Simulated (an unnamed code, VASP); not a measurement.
## One calculation of TiAl3, two programs

```
Ti Al
1.0
    -1.91111    1.91111    4.28067
     1.91111   -1.91111    4.28067
     1.91111    1.91111   -4.28067
Ti Al
1 3
Cartesian
  0.0000 0.0000 0.0000
  0.0000 0.0000 4.2807
  0.0000 1.9111 2.1403
  1.9111 0.0000 2.1403
```

Alike in both runs: task relaxation of cell and atoms; functional PBE; k mesh 14 × 14 × 14; occupations methfessel-paxton of order 1, width 0.1 eV; no spin polarisation.

```csv
,VASP,unnamed code
version,VASP 6.6.1,unnamed code
potentials or method,"VASP PAW PBE potentials, release 64 (Ti_sv, Al)",plane-wave PAW DFT
plane-wave cutoff (eV),600,420
valence electrons in the cell,21,21
```

|  | VASP | unnamed code | unnamed code less VASP |
| --- | --- | --- | --- |
| relaxed volume (Å³/atom) | 15.93 | 15.93 | +0.006 |
| relaxed length of the cell vector where the two differ most in proportion (Å) | 5.097 | 5.097 | +0.0006 |

How long it took:

|  | VASP | unnamed code |
| --- | --- | --- |
| wall time | not given | 4.8 s |
| run on | 1 core | 4 threads |
| processor | Intel Xeon 8259CL | AMD EPYC 9R45 (Zen 5) |
| launch command | `mpirun -np 1 vasp_std > vasp.out` | `dft run input.yaml --threads 4 --pin off --max-ram 9420MiB --backend cpu --events-out ev --progress --plain --runs-dir out` |

Each time is that of a single run on a host shared with other jobs, which can slow it. The unnamed code's time covers its whole relaxation, of 4 steps. The unnamed code was a development build.
